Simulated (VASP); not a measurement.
Write the native input for VASP 6.6.1 that does the following.

```
Task                   : single point
Functional             : PBEsol
Potentials or basis    : VASP PAW PBE potentials, release 64 (Ni, Ge_d)
Cutoff                 : 520 eV
k mesh                 : 14 × 14 × 14
Occupations            : gaussian, width 0.15 eV
Spin                   : no spin polarisation
Dipole correction      : no
Further INCAR settings : ALGO = Fast; EDIFF = 1e-07; NBANDS = 30
```

The structure of Ni3Ge lies in POSCAR:

```
Ni3Ge
1.0
    3.6659108483      0.0000000000      0.0000000000
    0.0000000000      3.5249142772      0.0000000000
    0.0000000000      0.0000000000      3.5249142772
Ni Ge
3 1
Direct
    0.5000000000      0.0000000000      0.5000000000
    0.0000000000      0.5000000000      0.5000000000
    0.5000000000      0.5000000000      0.0000000000
    0.0000000000      0.0000000000      0.0000000000
```

This cell differs from its parent crystal: strain +0.0400 x Voigt [1, 0, 0, 0, 0, 0].

One way to write it, as run:

INCAR

```
PREC = Accurate
ENCUT = 520
EDIFF = 1E-7
ISMEAR = 0
SIGMA = 0.15
LREAL = F
LASPH = T
NELM = 60
ALGO = Fast
ISIF = 2
LWAVE = F
LCHARG = F
GGA = PS
NBANDS = 30
```

KPOINTS

```
regular mesh
0
Gamma
  14 14 14
```

Potentials or basis: VASP PAW PBE potentials, release 64 (Ni, Ge_d).

Launch:

```sh
$ cat potpaw_PBE.64/Ni/POTCAR potpaw_PBE.64/Ge_d/POTCAR > POTCAR
$ mpirun -np 1 vasp_std > vasp.out
```

Results of the run:

| Quantity | Value |
| --- | --- |
| Pressure | -7.4 GPa |
| Band gap on the k mesh | zero (bands 22 and 23 overlap by 0.33 eV) |

Caveat: the cell differs from its parent crystal (strain +0.0400 x Voigt [1, 0, 0, 0, 0, 0]); the stress differs along the axes, from -11 to -6 GPa; the PAW data sets were made with another functional, which shifts forces and pressure a little.

Wall time 7.1 min on 1 thread of Intel(R) Xeon(R) Platinum 8259CL CPU @ 2.50GHz (Skylake/Cascade Lake) (shared host), peak memory 0.42 GiB.
